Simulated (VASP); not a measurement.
# AgAs (Fm-3m) in VASP: notebook, part 2 of 2

VASP 6.6.1.

## 3. Relaxation of cell and atoms, r2SCAN

Contents of POSCAR:

```
AgAs
1.0
    0.0000000000      2.8323730000      2.8323730000
    2.8323730000      0.0000000000      2.8323730000
    2.8323730000      2.8323730000      0.0000000000
Ag As
1 1
Direct
    0.5000000000      0.5000000000      0.5000000000
    0.0000000000      0.0000000000      0.0000000000
```

Contents of INCAR.step1:

```
SYSTEM = AgAs
PREC = Accurate
ENCUT = 550
ISMEAR = 1
SIGMA = 0.0612
LREAL = .FALSE.
LASPH = .TRUE.
NELM = 120
GGA = PE
ALGO = Normal
EDIFF = 1E-5
LWAVE = .TRUE.
LCHARG = .FALSE.
GGA_COMPAT = .FALSE.
IBRION = 2
ISIF = 3
EDIFFG = -0.005
NELMIN = 4
NSW = 100
```

Contents of INCAR.step2:

```
SYSTEM = AgAs
PREC = Accurate
ENCUT = 550
EDIFF = 1E-7
ISMEAR = 1
SIGMA = 0.0612
LREAL = .FALSE.
LASPH = .TRUE.
NELM = 120
ALGO = Normal
ISIF = 3
LWAVE = .FALSE.
LCHARG = .FALSE.
METAGGA = R2SCAN
LMIXTAU = .TRUE.
IBRION = 2
NSW = 60
EDIFFG = -0.01
ISTART = 1
GGA_COMPAT = .FALSE.
NELMIN = 4
```

Contents of KPOINTS:

```
Automatic mesh
0
G
  6 6 6
  0 0 0
```

Potentials or basis: VASP PAW PBE potentials, release 64 (Ag, As).

The run is started by

```
$ cat potpaw_PBE.64/Ag/POTCAR potpaw_PBE.64/As/POTCAR > POTCAR
$ cp INCAR.step1 INCAR
$ mpirun -np 1 vasp_std > vasp.out
$ cp INCAR.step2 INCAR
$ mpirun -np 1 vasp_std > vasp.out
```

OUTCAR:

```text
SYSTEM = AgAs
   PREC = Accurate
   ENCUT = 550
   EDIFF = 1E-7
   ISMEAR = 1
   LREAL = .FALSE.
   LASPH = .TRUE.
   NELM = 120
   ISIF = 3
   METAGGA = R2SCAN
   IBRION = 2
   NSW = 60
   EDIFFG = -0.01
   ISTART = 1
   NELMIN = 4

 ion  position               nearest neighbor table
   1  0.500  0.500  0.500-   2 2.83   2 2.83   2 2.83   2 2.83   2 2.83   2 2.83
   2  0.000  0.000  0.000-   1 2.83   1 2.83   1 2.83   1 2.83   1 2.83   1 2.83

  LATTYP: Found a face centered cubic cell.
 ALAT       =     5.6647460000

  Lattice vectors:

 A1 = (   0.0000000000,   2.8323730000,   2.8323730000)
 A2 = (   2.8323730000,   0.0000000000,   2.8323730000)
 A3 = (   2.8323730000,   2.8323730000,   0.0000000000)

Analysis of symmetry for initial positions (statically):
=====================================================================
 Subroutine PRICEL returns:
 Original cell was already a primitive cell.

 Routine SETGRP: Setting up the symmetry group for a
 face centered cubic supercell.

 Subroutine GETGRP returns: Found 48 space group operations
 (whereof 48 operations were pure point group operations)
 out of a pool of 48 trial point group operations.

The static configuration has the point symmetry O_h .

Analysis of symmetry for dynamics (positions and initial velocities):
=====================================================================
 Subroutine PRICEL returns:
 Original cell was already a primitive cell.

[... 142 lines left out ...]
 Free energy of the ion-electron system (eV)
  ---------------------------------------------------
  ext. energy  EPLUGINS =         0.00000000
  ---------------------------------------------------
  free energy    TOTEN  =       -35.23133016 eV

  energy without entropy =      -35.23017089  energy(sigma->0) =      -35.23094374

 E-fermi :   4.5720     XC(G=0): -10.7102

 val. band max:        4.1383980845   @ k =  -0.1667   0.1667   0.0000
 cond. band min:       4.5747592265   @ k =   0.1667   0.1667   0.0000
 fundamental gap:      0.4363611420
 Fermi energy:         4.5720050827

 k-point     1 :       0.0000    0.0000    0.0000
  band No.  band energies     occupation
      1      -7.5224      2.00000
      2      -0.0371      2.00000
      3      -0.0371      2.00000
      4      -0.0043      2.00000
      5      -0.0043      2.00000
      6      -0.0043      2.00000
      7       4.9418     -0.00000
      8       4.9418     -0.00000
      9       4.9418     -0.00000
     10       7.4563      0.00000
     11      14.3594      0.00000
     12      14.3594      0.00000
[... 294 lines left out ...]
--------------------------------------- Ionic step        3  -------------------------------------------

 number of electron      16.0000002 magnetization

 Free energy of the ion-electron system (eV)
  ---------------------------------------------------
  ext. energy  EPLUGINS =         0.00000000
  ---------------------------------------------------
  free energy    TOTEN  =       -35.43168032 eV

  energy without entropy =      -35.43110608  energy(sigma->0) =      -35.43148891

 E-fermi :   6.2219     XC(G=0): -11.4916

 val. band max:        6.2162270031   @ k =   0.1667   0.1667   0.0000
 cond. band min:       6.2725739852   @ k =   0.3333   0.1667   0.0000
 fundamental gap:      0.0563469820
 Fermi energy:         6.2218526843

 k-point     1 :       0.0000    0.0000    0.0000
  band No.  band energies     occupation
      1      -6.8052      2.00000
      2       1.0327      2.00000
      3       1.0327      2.00000
      4       1.0580      2.00000
      5       1.0580      2.00000
      6       1.0580      2.00000
      7       6.6436     -0.00000
      8       6.6436     -0.00000
      9       6.6436     -0.00000
     10      10.2454      0.00000
     11      16.4437      0.00000
     12      16.4437      0.00000
[... 252 lines left out ...]
  FREE ENERGIE OF THE ION-ELECTRON SYSTEM (eV)
  ---------------------------------------------------
  free  energy   TOTEN  =       -35.4316803246 eV

  energy  without entropy=      -35.4311060751  energy(sigma->0) =      -35.43148891

 reached required accuracy - stopping structural energy minimisation
```

Run time: 3 min. Hardware: 1 thread of Intel Xeon (Emerald Rapids), shared host; peak memory 0.2 GiB.

What came out:

- Free energy: -35.4317 eV
- Relaxed volume: 19.65 Å³/atom
- Relaxed cell: a = 3.817 Å, b = 3.817 Å, c = 3.817 Å, α = 60.00°, β = 60.00°, γ = 60.00°
- Space group after relaxing (to 0.1 Å): Fm-3m (No. 225)
- Energy gained by relaxing: 100.2 meV/atom
- Ionic steps: 3
- Pressure after relaxing: 0.0 GPa
- Band gap on the k mesh: zero (bands 8 and 9 overlap by 4.31 eV)

The path:
```tsv
step	energy change (eV)	largest force (eV/Å)	pressure (GPa)	volume (Å³)
1	0.0000	0.0000	-9.01	45.44
2	-0.1760	0.0000	4.65	37.55
3	-0.2004	0.0000	0.01	39.31
```

Final structure:
```
Ag As
1.0
     0.00000    2.69869    2.69869
     2.69869    0.00000    2.69869
     2.69869    2.69869    0.00000
Ag As
1 1
Direct
  0.50000 0.50000 0.50000
  0.00000 0.00000 0.00000
```

Levels at points of the mesh, in eV from the Fermi level:
```
           k point  band 4  band 5  band 6  band 7  band 8  band 9  band 10  band 11  band 12
(0.00, 0.00, 0.00)   -5.16   -5.16   -5.16    0.42    0.42    0.42     4.02    10.22    10.22
(0.50, 0.00, 0.00)   -6.02   -4.74   -4.74   -3.67    2.19    2.19     4.40     6.48     6.48
(0.50, 0.50, 0.00)   -4.66   -4.60   -4.60   -3.57   -1.77   -1.77     1.41     6.62    13.60
```

Caveat: the PAW data sets were made with another functional, which shifts forces and pressure a little.

The gap in the log of VASP goes by the Fermi energy; the results here count the filled bands.